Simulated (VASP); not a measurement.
# Ta4Br (I4/m) in VASP: single point with PBE

Aim: the single point of Ta4Br with PBE.

Everything below comes from runs of VASP 6.6.1. Logs are shortened: lines on timing, memory, paths and dates and some standing lists are left out, and cuts for length are marked.

### Step 1. The cell of the first run

The structure is tetragonal, space group I4/m (No. 87). Conventional cell: a = 6.694 Å, b = 6.694 Å, c = 4.206 Å, α = 90.00°, β = 90.00°, γ = 90.00°. Within 3.9 Å of Ta (site symmetry m) lie 9 Ta at 2.95 to 3.05 Å and 3 Br at 2.97 to 2.99 Å. Within 3.9 Å of Br (site symmetry 4/m) lie 12 Ta at 2.97 to 2.99 Å.

The cell was generated, and may not be a known phase.

### Step 2. Single point, PBE, collinear spin

Contents of INCAR:

```
PREC = Accurate
ENCUT = 520
EDIFF = 1E-6
ISMEAR = 0
SIGMA = 0.1
LREAL = F
LASPH = T
NELM = 150
ALGO = Normal
ISIF = 2
LWAVE = F
LCHARG = F
ISPIN = 2
MAGMOM = 1 1 1 1 0
LORBIT = 11
LMAXMIX = 4
GGA = PE
NBANDS = 38
```

Contents of KPOINTS:

```
regular mesh
0
Gamma
  6 6 6
```

Contents of POSCAR:

```
Ta4Br
1.0
   -3.3467514200      3.3467514200      2.1032313500
    3.3467514200     -3.3467514200      2.1032313500
    3.3467514200      3.3467514200     -2.1032313500
Ta Br
4 1
Direct
    0.6024294600      0.2031955000      0.8056249600
    0.3975705400      0.7968045000      0.1943750400
    0.2031955000      0.3975705400      0.6007660500
    0.7968045000      0.6024294600      0.3992339500
    0.0000000000      0.0000000000      0.0000000000
```

Potentials or basis: VASP PAW PBE potentials, release 64 (Ta_pv, Br).

Launch:

```
$ cat potpaw_PBE.64/Ta_pv/POTCAR potpaw_PBE.64/Br/POTCAR > POTCAR
$ mpirun -np 1 vasp_std > vasp.out
```

OUTCAR:

```text
PREC = Accurate
   ENCUT = 520
   EDIFF = 1E-6
   ISMEAR = 0
   LREAL = F
   LASPH = T
   NELM = 150
   ISIF = 2
   ISPIN = 2
   LORBIT = 11
   GGA = PE

 ion  position               nearest neighbor table
   1  0.602  0.203  0.806-   2 2.95   2 2.95   4 2.97   3 2.97   5 2.97   5 2.97   5 2.99   3 3.01
                             3 3.01   4 3.01   4 3.01   2 3.05
   2  0.398  0.797  0.194-   1 2.95   1 2.95   3 2.97   4 2.97   5 2.97   5 2.97   5 2.99   4 3.01
                             4 3.01   3 3.01   3 3.01   1 3.05
   3  0.203  0.398  0.601-   4 2.95   4 2.95   2 2.97   1 2.97   5 2.97   5 2.97   5 2.99   1 3.01
                             1 3.01   2 3.01   2 3.01   4 3.05
   4  0.797  0.602  0.399-   3 2.95   3 2.95   1 2.97   2 2.97   5 2.97   5 2.97   5 2.99   2 3.01
                             2 3.01   1 3.01   1 3.01   3 3.05
   5  0.000  0.000  0.000-   3 2.97   4 2.97   4 2.97   3 2.97   2 2.97   1 2.97   2 2.97   1 2.97
                             2 2.99   1 2.99   4 2.99   3 2.99

  LATTYP: Found a body centered tetragonal cell.
 ALAT       =     6.6935028400
 C/A-ratio  =     0.6284396676

  Lattice vectors:

 A1 = (  -3.3467514200,   3.3467514200,   2.1032313500)
 A2 = (   3.3467514200,  -3.3467514200,   2.1032313500)
 A3 = (   3.3467514200,   3.3467514200,  -2.1032313500)

Analysis of symmetry for initial positions (statically):
=====================================================================
 Subroutine PRICEL returns:
 Original cell was already a primitive cell.

 Routine SETGRP: Setting up the symmetry group for a
 body centered tetragonal supercell.

 Subroutine GETGRP returns: Found  8 space group operations
 (whereof  8 operations were pure point group operations)
 out of a pool of 16 trial point group operations.

The static configuration has the point symmetry C_4h.

Analysis of symmetry for dynamics (positions and initial velocities):
=====================================================================
 Subroutine PRICEL returns:
 Original cell was already a primitive cell.

 Routine SETGRP: Setting up the symmetry group for a
 body centered tetragonal supercell.

 Subroutine GETGRP returns: Found  8 space group operations
 (whereof  8 operations were pure point group operations)
 out of a pool of 16 trial point group operations.

The dynamic configuration has the point symmetry C_4h.

Analysis of structural, dynamic, and magnetic symmetry:
=====================================================================
 Subroutine PRICEL returns:
 Original cell was already a primitive cell.

 Routine SETGRP: Setting up the symmetry group for a
 body centered tetragonal supercell.

 Subroutine GETGRP returns: Found  8 space group operations
 (whereof  8 operations were pure point group operations)
 out of a pool of 16 trial point group operations.

The overall configuration has the point symmetry C_4h.

 Subroutine INISYM returns: Found  8 space group operations
 (whereof  8 operations are pure point group operations),
 and found     1 'primitive' translations

----------------------------------------------------------------------------------------

                                     Primitive cell

  volume of cell :      94.2310

  direct lattice vectors                    reciprocal lattice vectors
    -3.346751420  3.346751420  2.103231350     0.000000000  0.149398607  0.237729435
     3.346751420 -3.346751420  2.103231350     0.149398607  0.000000000  0.237729435
     3.346751420  3.346751420 -2.103231350     0.149398607  0.149398607  0.000000000

  length of vectors
     5.179292640  5.179292640  5.179292640     0.280776117  0.280776117  0.211281536

  position of ions in fractional coordinates (direct lattice)
     0.602429460  0.203195500  0.805624960
     0.397570540  0.796804500  0.194375040
     0.203195500  0.397570540  0.600766050
     0.796804500  0.602429460  0.399233950
     0.000000000  0.000000000  0.000000000

  ion indices of the primitive-cell ions
   primitive index   ion index
                 1           1
                 2           2
                 3           3
[... 34 lines left out ...]
  0.500000 -0.000000  0.000000      4.000000
  0.166667  0.166667  0.000000      8.000000
  0.333333  0.166667  0.000000      8.000000
[... 16 lines left out ...]
 -0.333333  0.333333 -0.166667      4.000000
 -0.166667  0.333333  0.166667      8.000000
 [... further k-points ...]
   k-points           NKPTS =     36   k-points in BZ     NKDIM =     36   number of bands    NBANDS=     38
   number of dos      NEDOS =    301   number of ions     NIONS =      5
   total plane-waves  NPLWV =  64000
   dimension x,y,z NGX =    40 NGY =   40 NGZ =   40
   dimension x,y,z NGXF=    80 NGYF=   80 NGZF=   80
   ions per type =               4   1
   NGX,Y,Z   is equivalent  to a cutoff of  12.84, 12.84, 12.84 a.u.
   NGXF,Y,Z  is equivalent  to a cutoff of  25.68, 25.68, 25.68 a.u.
 SYSTEM =  unknown system
   PREC   = accura    normal or accurate (medium, high low for compatibility)
   ISTART =      0    job   : 0-new  1-cont  2-samecut
   ICHARG =      2    charge: 1-file 2-atom 10-const
   ISPIN  =      2    spin polarized calculation?
   LNONCOLLINEAR =      F non collinear calculations
   LSORBIT =      F    spin-orbit coupling
   LASPH  =      T    aspherical Exc in radial PAW
   ENCUT  =  520.0 eV  38.22 Ry    6.18 a.u.   9.63  9.63  9.63*2*pi/ulx,y,z
   NELM   =    150;   NELMIN=  2; NELMDL= -5     # of ELM steps
   EDIFF  = 0.1E-05   stopping-criterion for ELM
   LREAL  =      F    real-space projection
   EDIFFG = 0.1E-04   stopping-criterion for IOM
   NSW    =      0    number of steps for IOM
   IBRION =     -1    ionic relax: 0-MD 1-quasi-New 2-CG
   NFREE  =      0    steps in history (QN), initial steepest desc. (CG)
   ISIF   =      2    stress and relaxation
   ISYM   =      2    0-nonsym 1-usesym 2-fastsym
   POTIM  = 0.5000    time-step for ionic-motion
   TEBEG  =    0.0;   TEEND  =   0.0 temperature during run
   PSTRESS=    0.0 pullay stress
   NELECT =      51.0000    total number of electrons
   NUPDOWN=      -1.0000    fix difference up-down
   EMIN   =  10.00;   EMAX   =-10.00  energy-range for DOS
   EFERMI =   0.00;   METHOD = LEGACY
   ISMEAR =     0;   SIGMA  =   0.10  broadening in eV -4-tet -1-fermi 0-gaus
   EFERMI_NEDOS =   21; number of points for ismear=-14 and -15
   IALGO  =     38    algorithm
   IMIX   =      4    mixing-type and parameters
     AMIX     =   0.40;   BMIX     =  1.00
     AMIX_MAG =   1.60;   BMIX_MAG =  1.00
  volume/ion in A,a.u.               =      18.85       127.18
  Fermi-wavevector in a.u.,A,eV,Ry     =   1.334136  2.521152 24.217282  1.779920
  Thomas-Fermi vector in A             =   2.462941
   LORBIT       =     11    0 simple, 1 ext, 2 COOP (PROOUT), +10 PAW based schemes
   GGA     = PE    functional components
   LHFCALC =     F    Hartree Fock is set to
   AEXX    =    0.0000 exact exchange contribution
   IVDW    =     0    specifies the selected vdW correction
   LEPSILON=     F    determine dielectric tensor
   LRPA    =     F    only Hartree local field effects (RPA)
 spin polarized calculation
 Gauss-broadening in eV      SIGMA  =   0.10
  energy-cutoff  :      520.00
  volume of cell :       94.23
 maximum number of plane-waves:      2565
 NGX is ok and might be reduce to    40

 number of electron      50.9999999 magnetization       0.0003924

 number of electron      50.9999999 magnetization      -0.0001141

 Free energy of the ion-electron system (eV)
  ---------------------------------------------------
  ext. energy  EPLUGINS =         0.00000000
  ---------------------------------------------------
  free energy    TOTEN  =       -45.63745769 eV

  energy without entropy =      -45.61010810  energy(sigma->0) =      -45.62378289

 E-fermi :   6.3475     XC(G=0): -12.1181

 val. band max:        6.3381294077   @ k =   0.5000   0.3333  -0.1667
 cond. band min:       6.3496456345   @ k =   0.5000   0.5000   0.1667
 fundamental gap:      0.0115162269
 Fermi energy:         6.3474572252

 spin component 1

 k-point     1 :       0.0000    0.0000    0.0000
  band No.  band energies     occupation
      1     -28.3243      1.00000
      2     -28.3239      1.00000
      3     -28.2262      1.00000
      4     -28.2262      1.00000
      5     -28.1733      1.00000
      6     -28.1733      1.00000
[... 949 lines left out ...]
     36      10.2629      0.00000
     37      11.0817      0.00000

 [... further k-points ...]

 spin component 2

 k-point     1 :       0.0000    0.0000    0.0000
  band No.  band energies     occupation
      1     -28.3243      1.00000
      2     -28.3239      1.00000
      3     -28.2262      1.00000
      4     -28.2262      1.00000
      5     -28.1732      1.00000
      6     -28.1732      1.00000
[... 949 lines left out ...]
     36      10.2629      0.00000
     37      11.0818      0.00000

 [... further k-points ...]

 [bands above 37 left out]

------------------------ aborting loop because EDIFF is reached ----------------------------------------

  FORCE on cell =-STRESS in cart. coord.  units (eV):
  Direction    XX          YY          ZZ          XY          YZ          ZX
  --------------------------------------------------------------------------------------
  -------------------------------------------------------------------------------------
  Total       -1.4006947     -1.4006947      0.4273221     -0.0000001     -0.0000000     -0.0000000
  in kB      -23.8155230    -23.8155230      7.2656089     -0.0000021     -0.0000000     -0.0000000
  external PRESSURE =     -13.4551457 kB  Pullay stress =       0.0000000 kB

 VOLUME and BASIS-vectors are now :
 -----------------------------------------------------------------------------
  energy-cutoff  :      520.00
  volume of cell :       94.23
      direct lattice vectors                 reciprocal lattice vectors
    -3.346751420  3.346751420  2.103231350     0.000000000  0.149398607  0.237729435
     3.346751420 -3.346751420  2.103231350     0.149398607  0.000000000  0.237729435
     3.346751420  3.346751420 -2.103231350     0.149398607  0.149398607  0.000000000

 POSITION                                       TOTAL-FORCE (eV/Angst)
 -----------------------------------------------------------------------------------
      1.36009      4.03236      0.00000        -0.487259     -0.590732      0.000000
      1.98666     -0.68561      2.10323         0.487259      0.590732      0.000000
      2.66114      1.36009     -0.00000         0.590732     -0.487259      0.000000
      0.68561      1.98666      2.10323        -0.590732      0.487259     -0.000000
      0.00000      0.00000      0.00000         0.000000     -0.000000     -0.000000
 -----------------------------------------------------------------------------------
    total drift:                                0.000000     -0.000000     -0.000000

  FREE ENERGIE OF THE ION-ELECTRON SYSTEM (eV)
  ---------------------------------------------------
  free  energy   TOTEN  =       -45.6374576863 eV

  energy  without entropy=      -45.6101080957  energy(sigma->0) =      -45.62378289

 total charge

# of ion       s       p       d       tot
------------------------------------------
    1        0.365   6.128   2.323   8.816
    2        0.365   6.128   2.323   8.816
    3        0.365   6.128   2.323   8.816
    4        0.365   6.128   2.323   8.816
    5        1.672   2.984   0.150   4.806
--------------------------------------------------
tot          3.133  27.496   9.443  40.072

 magnetization (x)

# of ion       s       p       d       tot
------------------------------------------
    1       -0.000  -0.000  -0.000  -0.000
    2       -0.000  -0.000  -0.000  -0.000
    3       -0.000  -0.000  -0.000  -0.000
    4       -0.000  -0.000  -0.000  -0.000
    5       -0.000  -0.000   0.000   0.000
--------------------------------------------------
tot         -0.000  -0.000  -0.000  -0.000
```

Wall time 8 min (1 thread of Intel Xeon 8481C, shared host); peak memory 0.4 GiB.

What came out:

- Free energy: -45.6375 eV
- Pressure: -1.3 GPa
- Largest force: 0.766 eV/Å
- Net moment: 0.00 μB per cell
- Valence electrons inside the program's atomic spheres: Ta 8.82; Br 4.81

Forces on the atoms (eV/Å):
```
Ta  -0.487 -0.591  0.000
Ta   0.487  0.591  0.000
Ta   0.591 -0.487  0.000
Ta  -0.591  0.487  0.000
Br   0.000  0.000  0.000
```

Caveat: spin-orbit coupling is left out, which moves the levels of the heavy elements.
